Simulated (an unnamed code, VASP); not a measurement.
**Two plane-wave programs on CdSe**

```
Cd Se
1.0
     4.19104    0.00000    0.00000
    -2.09552    3.62954    0.00000
     0.00000    0.00000    7.36596
Cd Se
2 2
Direct
  0.66667 0.33333 0.00000
  0.33333 0.66667 0.50000
  0.66667 0.33333 0.37500
  0.33333 0.66667 0.87500
```

Change from the starting cell: strain -0.025 along x and y, +0.050 along z, atoms carried along.

Alike in both runs: task single point; functional r2SCAN; k mesh 6 × 6 × 4; occupations gaussian, width 0.05 eV; no spin polarisation.

|  | VASP | unnamed code |
| --- | --- | --- |
| version | VASP 6.6.1 | unnamed code |
| potentials or method | VASP PAW PBE potentials, release 64 (Cd, Se) | scalar-relativistic, plane waves, PAW |
| plane-wave cutoff (eV) | 520 | 500 |
| valence electrons in the cell | 36 | 72 |

```csv
,VASP,unnamed code,unnamed code less VASP
gap on the k mesh at the Fermi level (eV),1.03,1.04,+0.011
least direct gap on the mesh (eV),1.03,1.04,+0.011
pressure (GPa),2.4,2.1,-0.29
"traceless stress, the component that is largest in VASP (GPa)",-4.35,-4.27,+0.084
rms of the force components (eV/Å),0.272,0.262,-0.0096
```

VASP's potentials were made for PBE, not for r2SCAN. Atom by atom the forces differ by 0.010 eV/Å (rms over components). VASP's potentials hold 36 valence electrons a cell and the unnamed code's 72, so a difference there can come from the potentials and not from the codes.

Cost of the runs:

- unnamed code: 17 s of wall time on 1 thread of an Arm Neoverse V2, started by `dft run input.yaml --threads 1 --pin off --max-ram 2560MiB --backend cpu --events-out ev --progress --plain --runs-dir out`.

Each run was timed once on a shared host, so it is rough. A run may also have computed things that aren't shown. The unnamed code was a development build.
